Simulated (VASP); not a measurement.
Input of a VASP 6.6.1 run:

INCAR

```
SYSTEM = HfTe2
PREC     = Accurate       ! precision mode
ENCUT    = 400            ! plane-wave cutoff, eV
EDIFF    = 1E-6           ! SCF threshold, eV
ISMEAR   = 0              ! smearing method
SIGMA    = 0.1            ! smearing width, eV
LREAL    = .False.        ! projectors in reciprocal space
LASPH    = .True.         ! aspherical terms in the spheres
NELM     = 120            ! most SCF steps
ALGO     = Normal         ! electronic algorithm
ISIF     = 2              ! what is computed and relaxed
LWAVE    = .False.        ! write WAVECAR
LCHARG   = .False.        ! write CHGCAR
LDIPOL   = .True.       
IDIPOL   = 3            
DIPOL    = 0.5 0.5 0.416
GGA      = PE             ! functional
IVDW     = 12             ! dispersion correction
NBANDS   = 31             ! bands
GGA_COMPAT= .False.      
NELMDL   = -8
```

File KPOINTS:

```
regular mesh
0
Gamma
  9 9 1
  0 0 0
```

File POSCAR:

```
HfTe2
1.0
    3.9048264676      0.0000000000      0.0000000000
   -1.9524132338      3.3816789183      0.0000000000
    0.0000000000      0.0000000000     24.6799808171
Hf Te
2 4
Direct
    0.0000000000      0.0000000000      0.2550648338
    0.0000000000      0.0000000000      0.5759723121
    0.3333333333      0.6666666667      0.3277956522
    0.6666666667      0.3333333333      0.1823340153
    0.3333333333      0.6666666667      0.6487031305
    0.6666666667      0.3333333333      0.5032414936
```

Potentials or basis: VASP PAW PBE potentials, release 64 (Hf_pv, Te).

The run is started by

```console
$ cat potpaw_PBE.64/Hf_pv/POTCAR potpaw_PBE.64/Te/POTCAR > POTCAR
$ mpirun -np 1 vasp_std > vasp.out
```

Q: What does it give for the dispersion energy per atom?

A: -0.338 eV.

Q: What does it give for the largest force?

A: 0.055 eV/Å.

Q: Predict the band gap on the k mesh.

A: Zero (bands 22 and 23 overlap by 0.57 eV).

Forces on the atoms (eV/Å):
```
Hf   0.000  0.000  0.038
Hf   0.000  0.000 -0.038
Te   0.000  0.000  0.055
Te   0.000  0.000  0.048
Te   0.000  0.000 -0.048
Te   0.000  0.000 -0.055
```

Caveat: the cell differs from its parent crystal (layers slid over each other); spin-orbit coupling is left out, which moves the levels of the heavy elements.

The PBE+D3(BJ) single point behind this (6 atoms in its input) took 3.5 min on one MPI rank of Intel Xeon 8481C. The host was shared, so the time is rough.
